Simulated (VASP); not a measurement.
A run of VASP 6.6.1 is set up as follows.

The input INCAR:

```
SYSTEM = ZrO2
PREC = Accurate ; ENCUT = 600
EDIFF = 1E-6 ; ISMEAR = 0
SIGMA = 0.05 ; LREAL = Auto
LASPH = .TRUE. ; NELM = 120
ALGO = Normal ; ISIF = 2
LWAVE = .FALSE. ; LCHARG = .FALSE.
GGA = PE ; NBANDS = 222
GGA_COMPAT = .FALSE.
```

File KPOINTS:

```
regular mesh
0
G
  2 2 1
  0 0 0
```

POSCAR

```
ZrO2
1.0
    7.6660920000      0.0000000000      0.0000000000
    0.0000000000      6.8955780000      0.0000000000
    0.0000000000      0.0000000000     10.8516810000
Zr O
16 32
Direct
    0.8304320000      0.1250000000      0.0719770000
    0.8304320000      0.1250000000      0.5719770000
    0.8304320000      0.6250000000      0.0719770000
    0.8304320000      0.6250000000      0.5719770000
    0.3304320000      0.1250000000      0.1780230000
    0.3304320000      0.1250000000      0.6780230000
    0.3304320000      0.6250000000      0.1780230000
    0.3304320000      0.6250000000      0.6780230000
    0.6695680000      0.3750000000      0.3219770000
    0.6695680000      0.3750000000      0.8219770000
    0.6695680000      0.8750000000      0.3219770000
    0.6695680000      0.8750000000      0.8219770000
    0.1695680000      0.3750000000      0.4280230000
    0.1695680000      0.3750000000      0.9280230000
    0.1695680000      0.8750000000      0.4280230000
    0.1695680000      0.8750000000      0.9280230000
    0.1099800000      0.1250000000      0.0542230000
    0.1099800000      0.1250000000      0.5542230000
    0.1099800000      0.6250000000      0.0542230000
    0.1099800000      0.6250000000      0.5542230000
    0.3566360000      0.3750000000      0.0654750000
    0.3566360000      0.3750000000      0.5654750000
    0.3566360000      0.8750000000      0.0654750000
    0.3566360000      0.8750000000      0.5654750000
    0.8566360000      0.3750000000      0.1845250000
    0.8566360000      0.3750000000      0.6845250000
    0.8566360000      0.8750000000      0.1845250000
    0.8566360000      0.8750000000      0.6845250000
    0.6099800000      0.1250000000      0.1957770000
    0.6099800000      0.1250000000      0.6957770000
    0.6099800000      0.6250000000      0.1957770000
    0.6099800000      0.6250000000      0.6957770000
    0.3900200000      0.3750000000      0.3042230000
    0.3900200000      0.3750000000      0.8042230000
    0.3900200000      0.8750000000      0.3042230000
    0.3900200000      0.8750000000      0.8042230000
    0.1433640000      0.1250000000      0.3154750000
    0.1433640000      0.1250000000      0.8154750000
    0.1433640000      0.6250000000      0.3154750000
    0.1433640000      0.6250000000      0.8154750000
    0.6433640000      0.1250000000      0.4345250000
    0.6433640000      0.1250000000      0.9345250000
    0.6433640000      0.6250000000      0.4345250000
    0.6433640000      0.6250000000      0.9345250000
    0.8900200000      0.3750000000      0.4457770000
    0.8900200000      0.3750000000      0.9457770000
    0.8900200000      0.8750000000      0.4457770000
    0.8900200000      0.8750000000      0.9457770000
```

Potentials or basis: VASP PAW PBE potentials, release 64 (Zr_sv, O).

The run is started by

```bash
$ cat potpaw_PBE.64/Zr_sv/POTCAR potpaw_PBE.64/O/POTCAR > POTCAR
$ mpirun -np 1 vasp_std > vasp.out
```

Question: What does it give for the pressure?

Answer: 3.5 GPa.

Question: Estimate the largest force.

Answer: 0.082 eV/Å.

Question: Predict the band gap on the k mesh.

Answer: 4.23 eV.

Forces in eV/Å, atoms in the order of the input:
```
Zr  -0.027  0.000 -0.010
Zr  -0.027  0.000 -0.010
Zr  -0.027  0.000 -0.010
Zr  -0.027  0.000 -0.010
Zr  -0.027  0.000  0.010
Zr  -0.027  0.000  0.010
Zr  -0.027  0.000  0.010
Zr  -0.027  0.000  0.010
Zr   0.027  0.000 -0.010
Zr   0.027  0.000 -0.010
Zr   0.027  0.000 -0.010
Zr   0.027  0.000 -0.010
Zr   0.027  0.000  0.010
Zr   0.027  0.000  0.010
Zr   0.027  0.000  0.010
Zr   0.027  0.000  0.010
O   -0.023  0.000  0.029
O   -0.023  0.000  0.029
O   -0.023  0.000  0.029
O   -0.023  0.000  0.029
O    0.067  0.000 -0.047
O    0.067  0.000 -0.047
O    0.067  0.000 -0.047
O    0.067  0.000 -0.047
O    0.067  0.000  0.047
O    0.067  0.000  0.047
O    0.067  0.000  0.047
O    0.067  0.000  0.047
O   -0.023  0.000 -0.029
O   -0.023  0.000 -0.029
O   -0.023  0.000 -0.029
O   -0.023  0.000 -0.029
O    0.023  0.000  0.029
O    0.023  0.000  0.029
O    0.023  0.000  0.029
O    0.023  0.000  0.029
O   -0.067  0.000 -0.047
O   -0.067  0.000 -0.047
O   -0.067  0.000 -0.047
O   -0.067  0.000 -0.047
O   -0.067  0.000  0.047
O   -0.067  0.000  0.047
O   -0.067  0.000  0.047
O   -0.067  0.000  0.047
O    0.023  0.000 -0.029
O    0.023  0.000 -0.029
O    0.023  0.000 -0.029
O    0.023  0.000 -0.029
```

Caveat: the k points lie up to 0.58 Å⁻¹ apart. A k mesh can miss the band edges.

Cost: the PBE single point behind this (48 atoms in its input) took 31 min (wall time) on one MPI rank of Intel Xeon 8259CL. The host was shared with other jobs.
